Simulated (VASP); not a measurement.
Runs of VASP 6.6.1 on NaBeH3. The structure is that of space group Pm-3m (No. 221), or close to it. The cells are those of the table. 

| task | cell | gap on the mesh (eV) | pressure (GPa) |
| --- | --- | --- | --- |
| relaxation of cell and atoms | relaxed to 10 GPa from a = 3.343 Å, 5 atoms | 1.12 | 10.1 |
| single point | a = 3.060 Å, 5 atoms | 1.38 | (a) |
| single point | a = 3.151 Å, 5 atoms | 1.12 | 10.2 |
| single point | a = 3.209 Å, 5 atoms | 0.98 | 5.2 |
| relaxation of cell and atoms | relaxed to 20 GPa from a = 3.343 Å, 5 atoms | 1.38 | 20.2 |

Alike in all rows: level LDA; potentials or basis VASP PAW LDA potentials, release 64 (Na_pv, Be, H); no spin polarisation; k mesh 6 × 6 × 6; cutoff (eV) 600; smearing gaussian 0.01 eV.

Q: Fill in the values left out.

A: (a) 20.3.

Caveats: the cell stands under pressure (at least some runs); the cell is relaxed towards a set pressure, so the run minimises the enthalpy, not the energy (at least some runs).

A k mesh can miss the band edges.

Wall time of the runs with 5 atoms in the input: LDA single point (3 runs), 3.2 to 24 s each; LDA cell relaxation (2 runs), 14 to 21 s each. They ran on one MPI rank of Intel Xeon 8481C. Launch command: `mpirun -np 1 vasp_std > vasp.out`. This isn't a like-for-like benchmark. The hosts were shared with other jobs, which can slow a run.
